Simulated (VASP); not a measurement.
Wanted: the native input for a VASP 6.6.1 run.

```
Task                   : relaxation of cell and atoms
Functional             : revPBE
Potentials or basis    : VASP PAW PBE potentials, release 64 (Os)
Cutoff                 : 600 eV
k mesh                 : 10 × 10 × 10
Occupations            : fermi-dirac, width 0.1 eV
Spin                   : no spin polarisation
Dipole correction      : no
Further INCAR settings : ALGO = Normal; EDIFF = 1e-07; IBRION = 2; EDIFFG = -0.01; NSW = 80; ISIF = 3
```

The structure of Os lies in POSCAR:

```
Os
1.0
    0.0000000000      2.6631674351      2.6631674351
    2.6631674351      0.0000000000      2.6631674351
    2.6631674351      2.6631674351      0.0000000000
Os
2
Direct
    0.1250000000      0.1250000000      0.1250000000
    0.8750000000      0.8750000000      0.8750000000
```

This isn't the form of Os at room conditions, which is hcp.

The input as run:

INCAR

```
SYSTEM = Os
  PREC = Accurate
  ENCUT = 600
  EDIFF = 1E-7
  ISMEAR = -1
  SIGMA = 0.1
  LREAL = .FALSE.
  LASPH = .TRUE.
  NELM = 120
  ALGO = Normal
  ISIF = 3
  LWAVE = .FALSE.
  LCHARG = .FALSE.
  GGA = RE
  IBRION = 2
  NSW = 80
  EDIFFG = -0.01
  GGA_COMPAT = .FALSE.
  NELMIN = 4
```

KPOINTS

```
Automatic mesh
0
G
  10 10 10
  0 0 0
```

Potentials or basis: VASP PAW PBE potentials, release 64 (Os).

The run is started by

```bash
$ cat potpaw_PBE.64/Os/POTCAR > POTCAR
$ mpirun -np 1 vasp_std > vasp.out
```

Results of the run:

```json
{"Relaxed volume": "21.53 Å³/atom", "Relaxed cell": "a = 3.934 Å, b = 3.934 Å, c = 3.934 Å, α = 60.00°, β = 60.00°, γ = 60.00°", "Space group after relaxing (to 0.1 Å)": "Fd-3m (No. 227)", "Pressure after relaxing": "0.0 GPa", "Band gap on the k mesh": "zero (bands 8 and 9 overlap by 1.11 eV)"}
```

Caveat: the PAW data sets were made with another functional, which shifts forces and pressure a little; spin-orbit coupling is left out, which moves the levels of the heavy elements.

It took 2.6 min on 1 thread of Intel(R) Xeon(R) Processor (Emerald Rapids), with other jobs on the host, peak memory 0.19 GiB.
